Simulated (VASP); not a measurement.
The system is ZnS3.

```
Zn S
1.0
     5.34257    0.00000    0.00000
     0.00000    6.99539    0.00000
    -2.62651    0.00000    5.06353
Zn S
2 6
Cartesian
  2.4577 5.2745 4.6003
  2.4577 1.7209 4.6003
  1.7391 0.0000 3.0429
  3.7056 3.4977 0.2172
  3.8459 0.0000 2.7783
  2.3343 3.4977 1.7397
  -1.1961 0.0000 4.9027
  -1.7760 3.4977 3.4317
```

```yaml
Program: VASP 6.6.1
Task: relaxation of cell and atoms
Functional: PBE
Potentials_or_basis: VASP PAW PBE potentials, release 64 (Zn, S)
Cutoff: 600 eV
k_mesh: 4 × 4 × 4
Occupations: gaussian, width 0.1 eV
Spin: no spin polarisation
```

At the start: pressure 0.7 GPa; volume 23.66 Å³/atom.

Q: How do energy, volume and symmetry change on relaxing?

A: Over 42 steps the energy falls by 14.4 meV/atom and the volume is 27.16 Å³/atom (+14.8 %); space group Pm (No. 6, to 0.1 Å) before and after.

The path:
```
step  energy change (eV)  largest force (eV/Å)  pressure (GPa)  volume (Å³)
   1              0.0000                0.1784            0.72       189.24
   3             -0.0237                0.4145           -0.56       195.72
   5             -0.0451                0.1878           -0.14       198.38
   7             -0.0557                0.2408            0.00       199.74
   9             -0.0549                0.4471            0.22       202.75
  11             -0.0729                0.1650            0.05       201.97
  13             -0.0783                0.2281            0.00       203.37
  15             -0.0903                0.1575            0.39       205.00
  17             -0.0912                0.2613            0.55       205.61
  19             -0.1019                0.1673           -0.03       210.67
  21             -0.1063                0.0978           -0.07       212.25
  23             -0.1065                0.1218           -0.09       212.72
  25             -0.1092                0.0958            0.13       213.17
  27             -0.1108                0.0608            0.02       214.24
  29             -0.1120                0.0528           -0.05       214.93
  31             -0.1121                0.1275           -0.06       215.79
  33             -0.1133                0.0497            0.04       215.50
  35             -0.1141                0.0575            0.01       216.09
  37             -0.1140                0.1109           -0.10       216.84
  39             -0.1147                0.0543           -0.01       216.69
  41             -0.1149                0.0697            0.03       216.95
  42             -0.1154                0.0328            0.01       217.31
```

Final structure:
```
Zn S
1.0
     5.64712    0.00000    0.10053
     0.00000    6.97234    0.00000
    -2.67687    0.00000    5.47153
Zn S
2 6
Direct
  0.88580 0.75311 0.88797
  0.88580 0.24689 0.88797
  0.63417 0.00000 0.60518
  0.76114 0.50000 0.07370
  0.99182 0.00000 0.57183
  0.64206 0.50000 0.34766
  0.21492 0.00000 0.95193
  0.98159 0.50000 0.67288
```

The PBE cell relaxation behind this (8 atoms in its input) took 61 min of wall time on one MPI rank of Intel Xeon 6975P-C (Granite Rapids). Command: `mpirun -np 1 vasp_std > vasp.out`. The host was shared with other jobs.
